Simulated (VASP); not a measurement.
Input of a VASP 6.6.1 run:

File POSCAR:

```
Te
1.0
    4.6225018681      0.0000000000      0.0000000000
   -2.3112509340      4.0032040468      0.0000000000
    0.0000000000      0.0000000000      5.9054828722
Te
3
Direct
    0.2534596900      0.0000000000      0.3333333333
    0.0000000000      0.2534596900      0.6666666667
    0.7465403100      0.7465403100      0.0000000000
```

INCAR.step1

```
ALGO = Normal
EDIFF = 1E-5
ENCUT = 550
GGA = PE
GGA_COMPAT = F
ISMEAR = 0
LASPH = T
LCHARG = F
LREAL = F
LWAVE = T
NBANDS = 16
NELM = 120
PREC = Accurate
SIGMA = 0.02
```

Contents of INCAR.step2:

```
ALGO = Normal
EDIFF = 1E-6
ENCUT = 550
GGA_COMPAT = F
ISIF = 2
ISMEAR = 0
ISTART = 1
LASPH = T
LCHARG = T
LELF = T
LMIXTAU = T
LREAL = F
LVHAR = T
LWAVE = F
METAGGA = R2SCAN
NBANDS = 16
NELM = 120
PREC = Accurate
SIGMA = 0.02
```

File KPOINTS:

```
k-points
0
Gamma
  9 9 6
```

Potentials or basis: VASP PAW PBE potentials, release 64 (Te).

Launch:

```console
$ cat potpaw_PBE.64/Te/POTCAR > POTCAR
$ cp INCAR.step1 INCAR
$ mpirun -np 1 vasp_std > vasp.out
$ cp INCAR.step2 INCAR
$ mpirun -np 1 vasp_std > vasp.out
```

Estimate the pressure.

0.0 GPa.

Estimate the band gap on the k mesh.

0.56 eV.

What does it give for the largest force?

0.027 eV/Å.

Forces on the atoms (eV/Å):
```
Te   0.027  0.000  0.000
Te  -0.013  0.023  0.000
Te  -0.013 -0.023  0.000
```

Caveat: the PAW data sets were made with another functional, which shifts forces and pressure a little; spin-orbit coupling is left out, which moves the levels of the heavy elements. A k mesh can miss the band edges.

The r2SCAN single point behind this (3 atoms in its input) needed 8.1 min of wall time on one MPI rank of Intel Xeon 8481C. The host was shared with other jobs, which can slow a run.
